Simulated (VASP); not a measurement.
Wanted: the native input for a VASP 6.6.1 run.

```
Task                   : single point
Functional             : LDA
Potentials or basis    : VASP PAW LDA potentials, release 64 (Ni)
Cutoff                 : 520 eV
k mesh                 : 20 × 20 × 12
Occupations            : gaussian, width 0.15 eV
Spin                   : no spin polarisation
Dipole correction      : no
Further INCAR settings : ALGO = Fast; EDIFF = 1e-06; NBANDS = 17
```

The structure of Ni lies in POSCAR:

```
Ni
1.0
   -1.3590661858      1.3590661858      1.3590661858
    1.3590661858     -1.3590661858      1.3590661858
    2.7181323716      2.7181323716      0.0000000000
Ni
2
Direct
    0.0266335205     -0.0680590232      0.0000000000
    0.4733664795      0.5680590232      0.5000000000
```

This cell differs from its parent crystal: atoms displaced along a vibrational mode.

These files were run (other wordings do the same):

INCAR

```
SYSTEM = Ni
PREC = Accurate ; ENCUT = 520
EDIFF = 1E-6 ; ISMEAR = 0
SIGMA = 0.15 ; LREAL = .FALSE.
LASPH = .TRUE. ; NELM = 80
ALGO = Fast ; ISIF = 2
LWAVE = .FALSE. ; LCHARG = .FALSE.
NBANDS = 17
```

KPOINTS

```
Automatic mesh
0
G
  20 20 12
  0 0 0
```

Potentials or basis: VASP PAW LDA potentials, release 64 (Ni).

The run is started by

```sh
$ cat potpaw_LDA.64/Ni/POTCAR > POTCAR
$ mpirun -np 1 vasp_std > vasp.out
```

Results of the run:

| Item | Value |
| --- | --- |
| Pressure | 1.5 GPa |
| Largest force | 0.475 eV/Å |
| Band gap on the k mesh | zero (bands 10 and 11 overlap by 0.66 eV) |

Caveat: the cell differs from its parent crystal (atoms displaced along a vibrational mode); the run has no spin polarisation.

It took 2.9 min on 1 thread of Intel(R) Xeon(R) 6975P-C (Granite Rapids), on a shared host, peak memory 0.47 GiB.
